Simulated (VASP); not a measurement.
# Ir (Fm-3m) in VASP: further runs

Ir is run at these levels: PBE; tasks: single point, relaxation of cell and atoms.

All numbers are computed with VASP 6.6.1; they aren't measurements. Logs are shortened: lines on timing, memory, paths and dates and some standing lists are left out, and cuts for length are marked.

**1. The cell of the first run**

It takes space group Fm-3m (No. 225, cubic). Conventional cell: a = 3.844 Å, b = 3.844 Å, c = 3.844 Å, α = 90.00°, β = 90.00°, γ = 90.00°. Within 3.6 Å of Ir (site symmetry m-3m) lie 12 Ir at 2.72 Å.

**2. Single point, PBE**

INCAR

```
PREC = Accurate
ENCUT = 500
EDIFF = 1E-6
ISMEAR = -1
SIGMA = 0.1
LREAL = F
LASPH = T
NELM = 120
ALGO = Normal
ISIF = 2
LWAVE = F
LCHARG = F
GGA = PE
NBANDS = 10
GGA_COMPAT = F
```

KPOINTS

```
Automatic mesh
0
Gamma
  14 14 14
```

POSCAR

```
Ir
1.0
    0.0000000000      1.9220315691      1.9220315691
    1.9220315691      0.0000000000      1.9220315691
    1.9220315691      1.9220315691      0.0000000000
Ir
1
Direct
    0.0000000000      0.0000000000      0.0000000000
```

Potentials or basis: VASP PAW PBE potentials, release 64 (Ir).

The run is started by

```
> cat potpaw_PBE.64/Ir/POTCAR > POTCAR
> mpirun -np 1 vasp_std > vasp.out
```

OUTCAR:

```text
PREC = Accurate
   ENCUT = 500
   EDIFF = 1E-6
   ISMEAR = -1
   LREAL = F
   LASPH = T
   NELM = 120
   ISIF = 2
   GGA = PE

 ion  position               nearest neighbor table
   1  0.000  0.000  0.000-

  LATTYP: Found a face centered cubic cell.
 ALAT       =     3.8440631382

  Lattice vectors:

 A1 = (   0.0000000000,   1.9220315691,   1.9220315691)
 A2 = (   1.9220315691,   0.0000000000,   1.9220315691)
 A3 = (   1.9220315691,   1.9220315691,   0.0000000000)

Analysis of symmetry for initial positions (statically):
=====================================================================
 Subroutine PRICEL returns:
 Original cell was already a primitive cell.

 Routine SETGRP: Setting up the symmetry group for a
 face centered cubic supercell.

 Subroutine GETGRP returns: Found 48 space group operations
 (whereof 48 operations were pure point group operations)
 out of a pool of 48 trial point group operations.

The static configuration has the point symmetry O_h .

Analysis of symmetry for dynamics (positions and initial velocities):
=====================================================================
 Subroutine PRICEL returns:
 Original cell was already a primitive cell.

 Routine SETGRP: Setting up the symmetry group for a
 face centered cubic supercell.

 Subroutine GETGRP returns: Found 48 space group operations
 (whereof 48 operations were pure point group operations)
 out of a pool of 48 trial point group operations.

The dynamic configuration has the point symmetry O_h .

 Subroutine INISYM returns: Found 48 space group operations
 (whereof 48 operations are pure point group operations),
 and found     1 'primitive' translations

----------------------------------------------------------------------------------------

                                     Primitive cell

  volume of cell :      14.2008

  direct lattice vectors                    reciprocal lattice vectors
     0.000000000  1.922031569  1.922031569    -0.260141409  0.260141409  0.260141409
     1.922031569  0.000000000  1.922031569     0.260141409 -0.260141409  0.260141409
     1.922031569  1.922031569  0.000000000     0.260141409  0.260141409 -0.260141409

  length of vectors
     2.718163112  2.718163112  2.718163112     0.450578137  0.450578137  0.450578137

  position of ions in fractional coordinates (direct lattice)
     0.000000000  0.000000000  0.000000000

  ion indices of the primitive-cell ions
   primitive index   ion index
                 1           1

----------------------------------------------------------------------------------------

 KPOINTS: Automatic mesh

Automatic generation of k-mesh.
 Grid dimensions read from file:
 generate k-points for:   14   14   14

 Generating k-lattice:

  Cartesian coordinates                     Fractional coordinates (reciprocal lattice)
    -0.018581529  0.018581529  0.018581529     0.071428571  0.000000000  0.000000000
     0.018581529 -0.018581529  0.018581529     0.000000000  0.071428571  0.000000000
     0.018581529  0.018581529 -0.018581529     0.000000000  0.000000000  0.071428571

  Length of vectors
     0.032184153  0.032184153  0.032184153

  Shift w.r.t. Gamma in fractional coordinates (k-lattice)
     0.000000000  0.000000000  0.000000000

 Subroutine IBZKPT returns following result:
 ===========================================

 Found    104 irreducible k-points:

 Following reciprocal coordinates:
            Coordinates               Weight
  0.000000  0.000000  0.000000      1.000000
  0.071429  0.000000  0.000000      8.000000
  0.142857  0.000000  0.000000      8.000000
  0.214286  0.000000  0.000000      8.000000
  0.285714  0.000000  0.000000      8.000000
  0.357143  0.000000  0.000000      8.000000
[... 16 lines left out ...]
  0.214286  0.142857  0.000000     24.000000
  0.285714  0.142857  0.000000     24.000000
 [... further k-points ...]
   k-points           NKPTS =    104   k-points in BZ     NKDIM =    104   number of bands    NBANDS=     10
   number of dos      NEDOS =    301   number of ions     NIONS =      1
   total plane-waves  NPLWV =   8000
   dimension x,y,z NGX =    20 NGY =   20 NGZ =   20
   dimension x,y,z NGXF=    40 NGYF=   40 NGZF=   40
   ions per type =               1
   NGX,Y,Z   is equivalent  to a cutoff of  12.23, 12.23, 12.23 a.u.
   NGXF,Y,Z  is equivalent  to a cutoff of  24.46, 24.46, 24.46 a.u.
 SYSTEM =  unknown system
   PREC   = accura    normal or accurate (medium, high low for compatibility)
   ISTART =      0    job   : 0-new  1-cont  2-samecut
   ICHARG =      2    charge: 1-file 2-atom 10-const
   ISPIN  =      1    spin polarized calculation?
   LNONCOLLINEAR =      F non collinear calculations
   LSORBIT =      F    spin-orbit coupling
   LASPH  =      T    aspherical Exc in radial PAW
   ENCUT  =  500.0 eV  36.75 Ry    6.06 a.u.   4.96  4.96  4.96*2*pi/ulx,y,z
   NELM   =    120;   NELMIN=  2; NELMDL= -5     # of ELM steps
   EDIFF  = 0.1E-05   stopping-criterion for ELM
   LREAL  =      F    real-space projection
   EDIFFG = 0.1E-04   stopping-criterion for IOM
   NSW    =      0    number of steps for IOM
   IBRION =     -1    ionic relax: 0-MD 1-quasi-New 2-CG
   NFREE  =      0    steps in history (QN), initial steepest desc. (CG)
   ISIF   =      2    stress and relaxation
   ISYM   =      2    0-nonsym 1-usesym 2-fastsym
   POTIM  = 0.5000    time-step for ionic-motion
   TEBEG  =    0.0;   TEEND  =   0.0 temperature during run
   PSTRESS=    0.0 pullay stress
   NELECT =       9.0000    total number of electrons
   NUPDOWN=      -1.0000    fix difference up-down
   EMIN   =  10.00;   EMAX   =-10.00  energy-range for DOS
   EFERMI =   0.00;   METHOD = LEGACY
   ISMEAR =    -1;   SIGMA  =   0.10  broadening in eV -4-tet -1-fermi 0-gaus
   EFERMI_NEDOS =   21; number of points for ismear=-14 and -15
   IALGO  =     38    algorithm
   IMIX   =      4    mixing-type and parameters
     AMIX     =   0.40;   BMIX     =  1.00
     AMIX_MAG =   1.60;   BMIX_MAG =  1.00
  volume/ion in A,a.u.               =      14.20        95.83
  Fermi-wavevector in a.u.,A,eV,Ry     =   1.406215  2.657362 26.904725  1.977441
  Thomas-Fermi vector in A             =   2.528598
   LORBIT       =      0    0 simple, 1 ext, 2 COOP (PROOUT), +10 PAW based schemes
   GGA     = PE    functional components
   LHFCALC =     F    Hartree Fock is set to
   AEXX    =    0.0000 exact exchange contribution
   IVDW    =     0    specifies the selected vdW correction
   LEPSILON=     F    determine dielectric tensor
   LRPA    =     F    only Hartree local field effects (RPA)
 non-spin polarized calculation
  energy-cutoff  :      500.00
  volume of cell :       14.20
 maximum number of plane-waves:       370
   NGX =  9   NGY =  9   NGZ =  9

 number of electron       9.0000000 magnetization

 Free energy of the ion-electron system (eV)
  ---------------------------------------------------
  ext. energy  EPLUGINS =         0.00000000
  ---------------------------------------------------
  free energy    TOTEN  =        -8.85147641 eV

  energy without entropy =       -8.81652716  energy(sigma->0) =       -8.83400179

 E-fermi :  10.2664     XC(G=0): -13.9658

 val. band max:       10.2569553670   @ k =  -0.2143   0.3571   0.1429
 cond. band min:      10.3109904261   @ k =   0.4286   0.3571   0.0000
 fundamental gap:      0.0540350591
 Fermi energy:        10.2663989168

 k-point     1 :       0.0000    0.0000    0.0000
  band No.  band energies     occupation
      1      -0.7379      2.00000
      2       6.4784      2.00000
      3       6.4784      2.00000
      4       6.4784      2.00000
      5       9.1504      1.99997
      6       9.1504      1.99997
      7      24.6745      0.00000
      8      30.2370      0.00000
      9      30.2370      0.00000
     10      30.2370      0.00000

 k-point     2 :       0.0714    0.0000    0.0000
  band No.  band energies     occupation
      1      -0.5126      2.00000
      2       6.3598      2.00000
      3       6.5752      2.00000
      4       6.5752      2.00000
      5       9.0892      1.99998
      6       9.0892      1.99998
      7      25.0615      0.00000
      8      29.1060      0.00000
      9      30.6073      0.00000
     10      30.6073      0.00000

 k-point     3 :       0.1429    0.0000    0.0000
  band No.  band energies     occupation
      1       0.1233      2.00000
      2       6.0891      2.00000
      3       6.8001      2.00000
      4       6.8001      2.00000
      5       8.9934      1.99999
      6       8.9934      1.99999
      7      26.0391      0.00000
      8      27.1625      0.00000
      9      31.6614      0.00000
     10      31.6614      0.00000

 k-point     4 :       0.2143    0.0000    0.0000
  band No.  band energies     occupation
      1       1.0186      2.00000
      2       5.9080      2.00000
      3       6.9424      2.00000
      4       6.9424      2.00000
      5       9.1175      1.99998
      6       9.1175      1.99998
      7      25.1075      0.00000
      8      27.0646      0.00000
      9      33.2155      0.00000
     10      33.2155      0.00000
[... 222 lines left out ...]
 k-point    22 :       0.1429    0.1429    0.0000
  band No.  band energies     occupation
      1       0.4192      2.00000
      2       5.6571      2.00000
      3       7.1514      2.00000
      4       7.1514      2.00000
      5       8.2134      2.00000
      6       9.4940      1.99912
      7      26.6423      0.00000
      8      28.4676      0.00000
      9      30.3998      0.00000
     10      30.3998      0.00000

 k-point    23 :       0.2143    0.1429    0.0000
  band No.  band energies     occupation
      1       1.1211      2.00000
      2       5.3170      2.00000
      3       7.2760      2.00000
      4       7.4659      2.00000
      5       8.1381      2.00000
      6       9.6911      1.99367
      7      27.2276      0.00000
      8      27.6930      0.00000
      9      30.3875      0.00000
     10      30.9565      0.00000

 k-point    24 :       0.2857    0.1429    0.0000
  band No.  band energies     occupation
      1       2.0017      2.00000
      2       5.1387      2.00000
      3       6.8468      2.00000
      4       7.5878      2.00000
      5       8.9241      2.00000
      6      10.0920      1.70233
      7      25.2320      0.00000
      8      28.1454      0.00000
      9      30.2738      0.00000
     10      31.2776      0.00000

 [... further k-points ...]

------------------------ aborting loop because EDIFF is reached ----------------------------------------

  FORCE on cell =-STRESS in cart. coord.  units (eV):
  Direction    XX          YY          ZZ          XY          YZ          ZX
  --------------------------------------------------------------------------------------
  -------------------------------------------------------------------------------------
  Total        0.7580085      0.7580085      0.7580085      0.0000000      0.0000000      0.0000000
  in kB       85.5210631     85.5210631     85.5210631      0.0000000      0.0000000      0.0000000
  external PRESSURE =      85.5210631 kB  Pullay stress =       0.0000000 kB

 VOLUME and BASIS-vectors are now :
 -----------------------------------------------------------------------------
  energy-cutoff  :      500.00
  volume of cell :       14.20
      direct lattice vectors                 reciprocal lattice vectors
     0.000000000  1.922031569  1.922031569    -0.260141409  0.260141409  0.260141409
     1.922031569  0.000000000  1.922031569     0.260141409 -0.260141409  0.260141409
     1.922031569  1.922031569  0.000000000     0.260141409  0.260141409 -0.260141409

 POSITION                                       TOTAL-FORCE (eV/Angst)
 -----------------------------------------------------------------------------------
      0.00000      0.00000      0.00000         0.000000      0.000000     -0.000000
 -----------------------------------------------------------------------------------
    total drift:                                0.000000      0.000000      0.000000

  FREE ENERGIE OF THE ION-ELECTRON SYSTEM (eV)
  ---------------------------------------------------
  free  energy   TOTEN  =        -8.8514764143 eV

  energy  without entropy=       -8.8165271602  energy(sigma->0) =       -8.83400179
```

Run time: 8.2 s. Hardware: 1 thread of Intel Xeon 8481C, shared host; peak memory 0.14 GiB.

Results:

| Quantity | Value |
| --- | --- |
| Free energy | -8.8515 eV |
| Pressure | 8.6 GPa |
| Band gap on the k mesh | zero (an odd number of electrons rules out a gap without spin polarisation) |

Levels at points of the mesh, in eV from the Fermi level:
| k point | band 1 | band 2 | band 3 | band 4 | band 5 | band 6 | band 7 | band 8 |
| --- | --- | --- | --- | --- | --- | --- | --- | --- |
| (0.00, 0.00, 0.00) | -11.00 | -3.79 | -3.79 | -3.79 | -1.12 | -1.12 | 14.41 | 19.97 |
| (0.50, 0.00, 0.00) | -7.98 | -3.89 | -3.89 | -0.68 | 0.97 | 0.97 | 7.30 | 13.95 |
| (0.50, 0.50, 0.00) | -7.80 | -7.22 | 0.93 | 1.54 | 1.54 | 1.77 | 10.54 | 11.77 |

Caveat: the cell stands under pressure; spin-orbit coupling is left out, which moves the levels of the heavy elements.

**3. Relaxation of cell and atoms, PBE, target pressure 6 GPa, at which the enthalpy is minimised**

This run uses another cell than the first one, of 14.06 Å³/atom.

INCAR

```
SYSTEM = Ir
ALGO     = Normal         ! electronic algorithm
EDIFF    = 1E-7           ! SCF threshold, eV
EDIFFG   = -0.01          ! ionic threshold
ENCUT    = 500            ! plane-wave cutoff, eV
GGA      = PE             ! functional
GGA_COMPAT= .False.      
IBRION   = 2              ! ionic algorithm
ISIF     = 3              ! what is computed and relaxed
ISMEAR   = -1             ! smearing method
LASPH    = .True.         ! aspherical terms in the spheres
LCHARG   = .False.        ! write CHGCAR
LREAL    = .False.        ! projectors in reciprocal space
LWAVE    = .False.        ! write WAVECAR
NELM     = 120            ! most SCF steps
NELMIN   = 4            
NSW      = 80             ! ionic steps
PREC     = Accurate       ! precision mode
PSTRESS  = 60.0         
SIGMA    = 0.1            ! smearing width, eV
```

KPOINTS

```
k-points
0
Gamma
  14 14 14
  0 0 0
```

POSCAR

```
Ir
1.0
    0.0000000000      1.9156000000      1.9156000000
    1.9156000000      0.0000000000      1.9156000000
    1.9156000000      1.9156000000      0.0000000000
Ir
1
Direct
    0.0000000000      0.0000000000      0.0000000000
```

Potentials or basis: VASP PAW PBE potentials, release 64 (Ir).

The run is started by

```
> cat potpaw_PBE.64/Ir/POTCAR > POTCAR
> mpirun -np 1 vasp_std > vasp.out
```

OUTCAR:

```text
SYSTEM = Ir
   EDIFF = 1E-7
   EDIFFG = -0.01
   ENCUT = 500
   GGA = PE
   IBRION = 2
   ISIF = 3
   ISMEAR = -1
   LASPH = .True.
   LREAL = .False.
   NELM = 120
   NELMIN = 4
   NSW = 80
   PREC = Accurate
   PSTRESS = 60.0

 ion  position               nearest neighbor table
   1  0.000  0.000  0.000-

  LATTYP: Found a face centered cubic cell.
 ALAT       =     3.8312000000

  Lattice vectors:

 A1 = (   0.0000000000,   1.9156000000,   1.9156000000)
 A2 = (   1.9156000000,   0.0000000000,   1.9156000000)
 A3 = (   1.9156000000,   1.9156000000,   0.0000000000)

Analysis of symmetry for initial positions (statically):
=====================================================================
 Subroutine PRICEL returns:
 Original cell was already a primitive cell.

 Routine SETGRP: Setting up the symmetry group for a
 face centered cubic supercell.

 Subroutine GETGRP returns: Found 48 space group operations
 (whereof 48 operations were pure point group operations)
 out of a pool of 48 trial point group operations.

The static configuration has the point symmetry O_h .

Analysis of symmetry for dynamics (positions and initial velocities):
=====================================================================
 Subroutine PRICEL returns:
[... 158 lines left out ...]

  FORCE on cell =-STRESS in cart. coord.  units (eV):
  Direction    XX          YY          ZZ          XY          YZ          ZX
  --------------------------------------------------------------------------------------
  -------------------------------------------------------------------------------------
  Total        1.1047426      1.1047426      1.1047426     -0.0000000     -0.0000000      0.0000000
  in kB      125.9004233    125.9004233    125.9004233     -0.0000000     -0.0000000      0.0000000
  external PRESSURE =      65.9004233 kB  Pullay stress =      60.0000000 kB
[... 24 lines left out ...]
--------------------------------------- Ionic step        2  -------------------------------------------

 number of electron       9.0000000 magnetization

 E-fermi :   9.0652     XC(G=0): -13.5374

 val. band max:        9.0493732409   @ k =  -0.2143   0.3571   0.1429
 cond. band min:       9.0824396898   @ k =   0.5000   0.4286   0.0000
 fundamental gap:      0.0330664489
 Fermi energy:         9.0652489836

 k-point     1 :       0.0000    0.0000    0.0000
  band No.  band energies     occupation
      1      -1.1855      2.00000
      2       5.6742      2.00000
      3       5.6742      2.00000
      4       5.6742      2.00000
      5       8.0522      1.99992
      6       8.0522      1.99992
      7      23.5818      0.00000
      8      28.7183      0.00000
[... 326 lines left out ...]
--------------------------------------- Ionic step        4  -------------------------------------------

 number of electron       9.0000000 magnetization

 Free energy of the ion-electron system (eV)
  ---------------------------------------------------
  ext. energy  EPLUGINS =         0.00000000
  ---------------------------------------------------
  free energy    TOTEN  =        -8.85564717 eV

  energy without entropy =       -8.82038722  energy(sigma->0) =       -8.83801719

 E-fermi :  10.1525     XC(G=0): -13.9263

 val. band max:       10.1424647822   @ k =  -0.2143   0.3571   0.1429
 cond. band min:      10.1957304905   @ k =   0.4286   0.3571   0.0000
 fundamental gap:      0.0532657083
 Fermi energy:        10.1525119771

 k-point     1 :       0.0000    0.0000    0.0000
  band No.  band energies     occupation
      1      -0.7813      2.00000
      2       6.4026      2.00000
      3       6.4027      2.00000
      4       6.4027      2.00000
      5       9.0464      1.99997
      6       9.0464      1.99997
      7      24.5725      0.00000
      8      30.0953      0.00000
[... 285 lines left out ...]
  energy  without entropy=       -8.8203872224  energy(sigma->0) =       -8.83801719

  enthalpy is  TOTEN    =        -8.3202919771 eV   P V=        0.5353551896

 reached required accuracy - stopping structural energy minimisation
```

CONTCAR:

```text
Ir
   1.00000000000000
    -0.0000000000000000    1.9262993782102986    1.9262993782102986
     1.9262993782102986    0.0000000000000000    1.9262993782102986
     1.9262993782102986    1.9262993782102986   -0.0000000000000000
  Ir
     1
Direct
     0.0000000000000000    0.0000000000000000    0.0000000000000000

  0.00000000E+00  0.00000000E+00  0.00000000E+00
```

Wall time 20 s (1 thread of Intel Xeon 8481C, shared host); peak memory 0.14 GiB.

What came out:

```
Free energy                                                : -8.8556 eV
Relaxed volume                                             : 14.30 Å³/atom
Relaxed cell                                               : a = 2.724 Å, b = 2.724 Å, c = 2.724 Å, α = 60.00°, β = 60.00°, γ = 60.00°
Space group after relaxing (to 0.1 Å)                      : Fm-3m (No. 225)
Energy change on relaxing (the run minimises the enthalpy) : -13.6 meV/atom
Ionic steps                                                : 4
Pressure after relaxing                                    : 6.0 GPa
Band gap on the k mesh                                     : zero (an odd number of electrons rules out a gap without spin polarisation)
```

The path:
| step | energy change (eV) | largest force (eV/Å) | pressure (GPa) | volume (Å³) |
| --- | --- | --- | --- | --- |
| 1 | 0.0000 | 0.0000 | 12.59 | 14.06 |
| 2 | 0.0186 | 0.0000 | -15.10 | 15.27 |
| 3 | -0.0139 | 0.0000 | 5.83 | 14.30 |
| 4 | -0.0136 | 0.0000 | 5.99 | 14.30 |

Final structure:
```cif
data_structure
_symmetry_space_group_name_H-M 'P 1'
_symmetry_Int_Tables_number 1
_cell_length_a 2.7242
_cell_length_b 2.7242
_cell_length_c 2.7242
_cell_angle_alpha 60.000
_cell_angle_beta 60.000
_cell_angle_gamma 60.000
_cell_volume 14.30
loop_
_atom_site_label
_atom_site_type_symbol
_atom_site_fract_x
_atom_site_fract_y
_atom_site_fract_z
_atom_site_occupancy
Ir1 Ir 0.00000 0.00000 0.00000 1
```

Caveat: the cell is relaxed towards a set pressure, so the run minimises the enthalpy, not the energy; spin-orbit coupling is left out, which moves the levels of the heavy elements. Zero-point motion and thermal expansion aren't in these numbers.

The gap in the log of VASP goes by the Fermi energy; the results here count the filled bands.